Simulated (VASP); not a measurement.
# CrN2 (Pnnm) in VASP: relaxation of cell and atoms with PBE

Aim: the relaxation of cell and atoms of CrN2 with PBE.

Everything below comes from runs of VASP 6.6.1. Logs are shortened: lines on timing, memory, paths and dates and some standing lists are left out, and cuts for length are marked.

## 1. The cell of the first run

The structure is orthorhombic, space group Pnnm (No. 58). The conventional cell has a = 3.902 Å, b = 4.810 Å, c = 2.784 Å, α = 90.00°, β = 90.00°, γ = 90.00°. Within 2.9 Å of Cr (site symmetry 2/m) lie 12 N at 2.04 to 2.88 Å and 2 Cr at 2.78 Å. N (site symmetry m) has 1 N at 1.35 Å within 1.8 Å.

## 2. Relaxation of cell and atoms, PBE

File INCAR:

```
PREC     = Accurate       # precision mode
ENCUT    = 600            # plane-wave cutoff, eV
EDIFF    = 1E-6           # SCF threshold, eV
ISMEAR   = 0              # smearing method
SIGMA    = 0.1            # smearing width, eV
LREAL    = False          # projectors in reciprocal space
LASPH    = True           # aspherical terms in the spheres
NELM     = 80             # most SCF steps
ALGO     = Normal         # electronic algorithm
ISIF     = 3              # what is computed and relaxed
LWAVE    = False          # write WAVECAR
LCHARG   = False          # write CHGCAR
GGA      = PE             # functional
IBRION   = 2              # ionic algorithm
NSW      = 80             # ionic steps
EDIFFG   = -0.01          # ionic threshold
```

File KPOINTS:

```
Automatic mesh
0
Gamma
  10 8 12
```

File POSCAR:

```
CrN2
1.0
    3.9017860000      0.0000000000      0.0000000000
    0.0000000000      4.8095120000      0.0000000000
    0.0000000000      0.0000000000      2.7841700000
Cr N
2 4
Direct
    0.5000000000      0.5000000000      0.5000000000
    0.0000000000      0.0000000000      0.0000000000
    0.6338300000      0.0887750000      0.5000000000
    0.3661700000      0.9112250000      0.5000000000
    0.1338300000      0.4112250000      0.0000000000
    0.8661700000      0.5887750000      0.0000000000
```

Potentials or basis: VASP PAW PBE potentials, release 64 (Cr_pv, N).

Started as:

```console
cat potpaw_PBE.64/Cr_pv/POTCAR potpaw_PBE.64/N/POTCAR > POTCAR
mpirun -np 1 vasp_std > vasp.out
```

OUTCAR:

```text
PREC = Accurate
   ENCUT = 600
   EDIFF = 1E-6
   ISMEAR = 0
   LREAL = False
   LASPH = True
   NELM = 80
   ISIF = 3
   GGA = PE
   IBRION = 2
   NSW = 80
   EDIFFG = -0.01

 ion  position               nearest neighbor table
   1  0.500  0.500  0.500-   5 2.04   6 2.04   5 2.04   6 2.04   3 2.05   4 2.05
   2  0.000  0.000  0.000-   3 2.04   4 2.04   3 2.04   4 2.04   5 2.05   6 2.05
   3  0.634  0.089  0.500-   4 1.35   2 2.04   2 2.04   1 2.05
   4  0.366  0.911  0.500-   3 1.35   2 2.04   2 2.04   1 2.05
   5  0.134  0.411  0.000-   6 1.35   1 2.04   1 2.04   2 2.05
   6  0.866  0.589  0.000-   5 1.35   1 2.04   1 2.04   2 2.05

  LATTYP: Found a simple orthorhombic cell.
 ALAT       =     2.7841700000
 B/A-ratio  =     1.4014180169
 C/A-ratio  =     1.7274491141

  Lattice vectors:

 A1 = (   0.0000000000,   0.0000000000,   2.7841700000)
 A2 = (   3.9017860000,   0.0000000000,   0.0000000000)
 A3 = (   0.0000000000,   4.8095120000,   0.0000000000)

Analysis of symmetry for initial positions (statically):
=====================================================================
 Subroutine PRICEL returns:
 Original cell was already a primitive cell.

 Routine SETGRP: Setting up the symmetry group for a
 simple orthorhombic supercell.

 Subroutine GETGRP returns: Found  8 space group operations
 (whereof  4 operations were pure point group operations)
 out of a pool of  8 trial point group operations.

The static configuration has the point symmetry C_2h.
 The point group associated with its full space group is D_2h.

Analysis of symmetry for dynamics (positions and initial velocities):
=====================================================================
 Subroutine PRICEL returns:
 Original cell was already a primitive cell.

 Routine SETGRP: Setting up the symmetry group for a
 simple orthorhombic supercell.

 Subroutine GETGRP returns: Found  8 space group operations
 (whereof  4 operations were pure point group operations)
 out of a pool of  8 trial point group operations.

The dynamic configuration has the point symmetry C_2h.
 The point group associated with its full space group is D_2h.

 Subroutine INISYM returns: Found  8 space group operations
[... 117 lines left out ...]
   NUPDOWN=      -1.0000    fix difference up-down
   EMIN   =  10.00;   EMAX   =-10.00  energy-range for DOS
   EFERMI =   0.00;   METHOD = LEGACY
   ISMEAR =     0;   SIGMA  =   0.10  broadening in eV -4-tet -1-fermi 0-gaus
   EFERMI_NEDOS =   21; number of points for ismear=-14 and -15
   IALGO  =     38    algorithm
   IMIX   =      4    mixing-type and parameters
     AMIX     =   0.40;   BMIX     =  1.00
     AMIX_MAG =   1.60;   BMIX_MAG =  1.00
  volume/ion in A,a.u.               =       8.71        58.76
  Fermi-wavevector in a.u.,A,eV,Ry     =   1.545986  2.921491 32.518928  2.390074
  Thomas-Fermi vector in A             =   2.651287
   LORBIT       =      0    0 simple, 1 ext, 2 COOP (PROOUT), +10 PAW based schemes
   GGA     = PE    functional components
   LHFCALC =     F    Hartree Fock is set to
   AEXX    =    0.0000 exact exchange contribution
   IVDW    =     0    specifies the selected vdW correction
   LEPSILON=     F    determine dielectric tensor
   LRPA    =     F    only Hartree local field effects (RPA)
 conjugate gradient relaxation of ions
 non-spin polarized calculation
 Gauss-broadening in eV      SIGMA  =   0.10
  energy-cutoff  :      600.00
  volume of cell :       52.25
 maximum number of plane-waves:      1771
 NGX is ok and might be reduce to    32
   NGX = 15   NGY = 19   NGZ = 11

--------------------------------------- Ionic step        1  -------------------------------------------

 number of electron      44.0000007 magnetization

 Free energy of the ion-electron system (eV)
  ---------------------------------------------------
  ext. energy  EPLUGINS =         0.00000000
  ---------------------------------------------------
  free energy    TOTEN  =       -51.29778676 eV

  energy without entropy =      -51.24136000  energy(sigma->0) =      -51.26957338

------------------------ aborting loop because EDIFF is reached ----------------------------------------

  FORCE on cell =-STRESS in cart. coord.  units (eV):
  Direction    XX          YY          ZZ          XY          YZ          ZX
  --------------------------------------------------------------------------------------
  -------------------------------------------------------------------------------------
  Total       -1.3434679     -3.6457207     -3.6643866      0.0000000      0.0000000      0.0000000
  in kB      -41.1981461   -111.7979302   -112.3703316      0.0000000      0.0000000      0.0000000
  external PRESSURE =     -88.4554693 kB  Pullay stress =       0.0000000 kB
[... 101 lines left out ...]
  FREE ENERGIE OF THE ION-ELECTRON SYSTEM (eV)
  ---------------------------------------------------
  free  energy   TOTEN  =       -51.3662440605 eV

  energy  without entropy=      -51.3138471882  energy(sigma->0) =      -51.34004562

[... ionic steps 4 to 10 ...]

--------------------------------------- Ionic step       11  -------------------------------------------

 number of electron      44.0000003 magnetization

------------------------ aborting loop because EDIFF is reached ----------------------------------------
[... 75 lines left out ...]
--------------------------------------- Ionic step       13  -------------------------------------------

 number of electron      44.0000003 magnetization

 Free energy of the ion-electron system (eV)
  ---------------------------------------------------
  ext. energy  EPLUGINS =         0.00000000
  ---------------------------------------------------
  free energy    TOTEN  =       -51.39171926 eV

  energy without entropy =      -51.34155264  energy(sigma->0) =      -51.36663595

 E-fermi :   8.7378     XC(G=0): -12.9514

 val. band max:        8.7374486809   @ k =   0.3000   0.3750   0.2500
 cond. band min:       8.7393297850   @ k =   0.2000   0.3750   0.5000
 fundamental gap:      0.0018811041
 Fermi energy:         8.7377681123

 k-point     1 :       0.0000    0.0000    0.0000
  band No.  band energies     occupation
      1     -34.7565      2.00000
      2     -34.6968      2.00000
      3     -34.5796      2.00000
      4     -34.5705      2.00000
      5     -34.5575      2.00000
      6     -34.5404      2.00000
[... 685 lines left out ...]
     25      10.5692      0.00000
     26      10.5692      0.00000

 [... further k-points ...]
[... 5 lines left out ...]
  --------------------------------------------------------------------------------------
  -------------------------------------------------------------------------------------
  Total       -0.0116508     -0.0528662     -0.0038395     -0.0000000      0.0000000      0.0000000
  in kB       -0.3721709     -1.6887451     -0.1226487     -0.0000000      0.0000000      0.0000000
  external PRESSURE =      -0.7278549 kB  Pullay stress =       0.0000000 kB
[... 21 lines left out ...]
  FREE ENERGIE OF THE ION-ELECTRON SYSTEM (eV)
  ---------------------------------------------------
  free  energy   TOTEN  =       -51.3917192568 eV

  energy  without entropy=      -51.3415526390  energy(sigma->0) =      -51.36663595

 reached required accuracy - stopping structural energy minimisation
```

CONTCAR:

```text
CrN2
   1.00000000000000
     3.9428745836962515   -0.0000000000000000    0.0000000000000000
    -0.0000000000000000    4.7151263198488218    0.0000000000000000
     0.0000000000000000    0.0000000000000000    2.6978539539621007
  Cr              N
     2     4
Direct
     0.5000000000000000    0.5000000000000000    0.5000000000000000
     0.0000000000000000    0.0000000000000000    0.0000000000000000
     0.6366978498172728    0.0853625773742200    0.5000000000000000
     0.3633021501827271    0.9146374226257802    0.5000000000000000
     0.1366978498172729    0.4146374226257801    0.0000000000000000
     0.8633021501827272    0.5853625773742198    0.0000000000000000

  0.00000000E+00  0.00000000E+00  0.00000000E+00
  0.00000000E+00  0.00000000E+00  0.00000000E+00
  0.00000000E+00  0.00000000E+00  0.00000000E+00
  0.00000000E+00  0.00000000E+00  0.00000000E+00
  0.00000000E+00  0.00000000E+00  0.00000000E+00
  0.00000000E+00  0.00000000E+00  0.00000000E+00
```

Wall time 15 min (1 thread of Intel Xeon 6975P-C (Granite Rapids), shared host); peak memory 0.4 GiB.

Results:

```yaml
Free_energy: -51.3917 eV
Relaxed_volume: 8.36 Å³/atom
Relaxed_cell: a = 3.943 Å, b = 4.715 Å, c = 2.698 Å, α = 90.00°, β = 90.00°, γ = 90.00°
Space_group_after_relaxing_to_0.1_Å: Pnnm (No. 58)
Energy_gained_by_relaxing: 15.7 meV/atom
Ionic_steps: 13
Pressure_after_relaxing: -0.1 GPa
Band_gap_on_the_k_mesh: zero (bands 22 and 23 overlap by 0.55 eV)
```

Forces in eV/Å, atoms in the order of the input:
```
Cr   0.000  0.000  0.000
Cr   0.000  0.000  0.000
N    0.002 -0.001  0.000
N   -0.002  0.001  0.000
N    0.002  0.001  0.000
N   -0.002 -0.001  0.000
```

The path:
```tsv
step	energy change (eV)	largest force (eV/Å)	pressure (GPa)	volume (Å³)
1	0.0000	0.1313	-8.85	52.25
2	-0.0277	0.5119	10.58	48.69
3	-0.0685	0.3152	1.47	50.19
4	-0.0748	0.5858	0.09	49.91
5	-0.0832	0.2505	0.61	50.03
6	-0.0920	0.1213	-0.17	50.16
7	-0.0930	0.0679	-0.56	50.21
8	-0.0932	0.1067	0.85	50.03
9	-0.0936	0.0587	0.22	50.11
10	-0.0939	0.0253	0.06	50.12
11	-0.0939	0.0152	0.09	50.12
12	-0.0939	0.0045	-0.07	50.15
13	-0.0939	0.0026	-0.07	50.16
```

Final structure:
```
Cr N
1.0
     3.94287    0.00000    0.00000
     0.00000    4.71513    0.00000
     0.00000    0.00000    2.69785
Cr N
2 4
Cartesian
  1.9714 2.3576 1.3489
  0.0000 0.0000 0.0000
  2.5104 0.4025 1.3489
  1.4325 4.3126 1.3489
  0.5390 1.9551 0.0000
  3.4039 2.7601 0.0000
```

Caveat: the run has no spin polarisation. With open d or f shells a metallic result of PBE can be an artefact of self-interaction; +U or a hybrid may open a gap.
